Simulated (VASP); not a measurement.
Set up this calculation in VASP 6.6.1, as the native input.

- Task: single point
- Functional: PBE
- Dispersion: D3(BJ)
- Potentials or basis: VASP PAW PBE potentials, release 64 (Al, P)
- Cutoff: 400 eV
- k mesh: 9 × 9 × 1
- Occupations: gaussian, width 0.05 eV
- Spin: no spin polarisation
- Dipole correction: yes
- Further INCAR settings: ALGO = Normal; EDIFF = 1e-06; NBANDS = 16; NELMDL = -8

The structure of AlP lies in POSCAR:

```
AlP
1.0
    3.9263055728      0.0000000000      0.0000000000
   -1.9631527864      3.4002803691      0.0000000000
    0.0000000000      0.0000000000     17.5175036457
Al P
2 2
Direct
    0.3333333333      0.6666666666      0.2767839479
    0.6666666667      0.8333333333      0.4624199833
    0.6666666667      0.3333333333      0.2568859177
    0.3333333333      1.1666666666      0.4823209763
```

This cell differs from its parent crystal: layers slid over each other, then relaxed in part.

These files were run (other wordings do the same):

INCAR

```
ALGO = Normal
DIPOL = 0.5 0.5 0.370
EDIFF = 1E-6
ENCUT = 400
GGA = PE
GGA_COMPAT = F
IDIPOL = 3
ISIF = 2
ISMEAR = 0
IVDW = 12
LASPH = T
LCHARG = F
LDIPOL = T
LREAL = F
LWAVE = F
NBANDS = 16
NELM = 120
NELMDL = -8
PREC = Accurate
SIGMA = 0.05
```

KPOINTS

```
k-points
0
Gamma
  9 9 1
```

Potentials or basis: VASP PAW PBE potentials, release 64 (Al, P).

Run with:

```sh
$ cat potpaw_PBE.64/Al/POTCAR potpaw_PBE.64/P/POTCAR > POTCAR
$ mpirun -np 1 vasp_std > vasp.out
```

It gave:

```json
{
 "Largest force": "0.247 eV/Å",
 "Band gap on the k mesh": "1.01 eV (least direct gap 1.04 eV)",
 "Dispersion energy per atom": "-0.184 eV"
}
```

Caveat: the cell differs from its parent crystal (layers slid over each other, then relaxed in part).

Wall time 2.7 min on 1 thread of Intel Xeon 8259CL, with other jobs on the host, peak memory 0.31 GiB.
